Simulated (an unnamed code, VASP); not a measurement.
**Ge: VASP beside the unnamed code**

```
Ge
1.0
     3.99762   -0.03578    0.00000
    -2.02979    3.47993    0.00000
     0.00000    0.00000    6.59282
Ge
4
Direct
  0.33497 0.66670 0.00035
  0.66503 0.33330 0.50035
  0.33497 0.66670 0.37465
  0.66503 0.33330 0.87465
```

Change from the starting cell: shear_xy strain -1.8%.

Alike in both runs: task single point; functional r2SCAN; k mesh 12 × 12 × 4; occupations fermi-dirac, width 0.02 eV; no spin polarisation.

|  | VASP | unnamed code |
| --- | --- | --- |
| version | VASP 6.6.1 | unnamed code |
| potentials or method | VASP PAW PBE potentials, release 64 (Ge_d) | plane waves, PAW |
| plane-wave cutoff (eV) | 550 | 500 |
| valence electrons in the cell | 56 | 56 |

```csv
,VASP,unnamed code,unnamed code less VASP
pressure (GPa),0.1,0.0,-0.08
"traceless stress, the component that is largest in VASP (GPa)",1.01,1.01,-0.003
rms of the force components (eV/Å),0.007,0.006,-0.0005
```

VASP's potentials were made for PBE, not for r2SCAN. Atom by atom the forces differ by 0.001 eV/Å (rms over components). The functional is the same, so the differences come from potentials, cutoffs and numerics.

Time and hardware:

- unnamed code: 24 s of wall time on 4 threads (processor not recorded), started by `dft run input.yaml --threads 4 --pin off --max-ram 3686MiB --backend cpu --events-out ev --progress --plain --runs-dir out`.

Each run was timed once on a shared host, so it is rough. A time includes anything else that the run computed. The unnamed code was a development build.
